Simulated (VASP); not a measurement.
Here is a VASP 6.6.1 calculation.

File INCAR:

```
SYSTEM = Al16N17
  PREC = Accurate
  ENCUT = 520
  EDIFF = 1E-6
  ISMEAR = -1
  SIGMA = 0.01
  LREAL = Auto
  LASPH = .TRUE.
  NELM = 120
  ALGO = Normal
  ISIF = 2
  LWAVE = .FALSE.
  LCHARG = .TRUE.
  GGA = PE
  LELF = .TRUE.
  LVHAR = .TRUE.
  NBANDS = 88
  NELECT = 134.0
  GGA_COMPAT = .FALSE.
```

KPOINTS

```
Automatic mesh
0
Gamma
  1 1 1
  0.25 0.25 0.25
```

Contents of POSCAR:

```
Al16N17
1.0
    6.2595139100      0.0000000600      0.0000000000
   -3.1297570100      5.4208980300      0.0000000000
    0.0000000000      0.0000000000     10.0348065900
Al N
16 17
Direct
    0.3384652192      0.1735830437      0.2465295148
    0.1681562484      0.3442335531      0.4951395879
    0.3343274903      0.1774449500      0.7529247258
    0.1715385923      0.3446910418      1.0002242604
    0.3402819933      0.6790184872      0.2442249363
    0.1646422846      0.8405424645      0.4984007370
    0.3401262139      0.6800699735      0.7470527641
    0.1713864139      0.8432206185      0.9889954441
    0.8340678453      0.1721092972      0.2466497962
    0.6484993235      0.3009960623      0.5136042189
    0.8412986493      0.1765650164      0.7516490659
    0.6715707432      0.3440392993      0.9900739901
    0.8384409353      0.6773403464      0.2227589520
    0.6727770913      0.8400545324      0.4970192455
    0.8384712962      0.6754993231      0.7253980368
    0.6707404079      0.8433453156      0.9890429787
    0.3394320142      0.1803147697      0.4368939212
    0.1716945220      0.3408073680      0.1890104192
    0.3337627865      0.1806161958      0.9395681835
    0.1732170999      0.3445196680      0.6858316539
    0.3361137774      0.6801620247      0.4349687222
    0.1801749916      0.8444469835      0.1764755488
    0.3348014094      0.6736446544      0.9350579820
    0.1880025468      0.8543613924      0.6943555850
    0.8319671945      0.1780487190      0.4364131945
    0.6708123331      0.3376578843      0.1805766742
    0.8423300633      0.1805660140      0.9384270554
    0.6613570726      0.3226323297      0.7031759842
    0.8251636089      0.6256585038      0.5234522412
    0.6680800873      0.8448041145      0.1756518159
    0.8365928887      0.6784078818      0.9309899415
    0.6700426620      0.8515611130      0.6905159494
   -0.1280491375     -0.2342630290      0.3934345884
```

Potentials or basis: VASP PAW PBE potentials, release 64 (Al, N).

Run with:

```sh
$ cat potpaw_PBE.64/Al/POTCAR potpaw_PBE.64/N/POTCAR > POTCAR
$ mpirun -np 1 vasp_std > vasp.out
```

(1) Predict the largest force.

Answers

(1) 0.351 eV/Å.

Caveat: the k points lie up to 0.58 Å⁻¹ apart; the cell carries a net charge on a neutralising background, which shifts energy and pressure.

The PBE single point behind this (33 atoms in its input) took 6.6 min (wall time) on one MPI rank of Intel Xeon (Emerald Rapids). The host was shared with other jobs, which can slow a run.
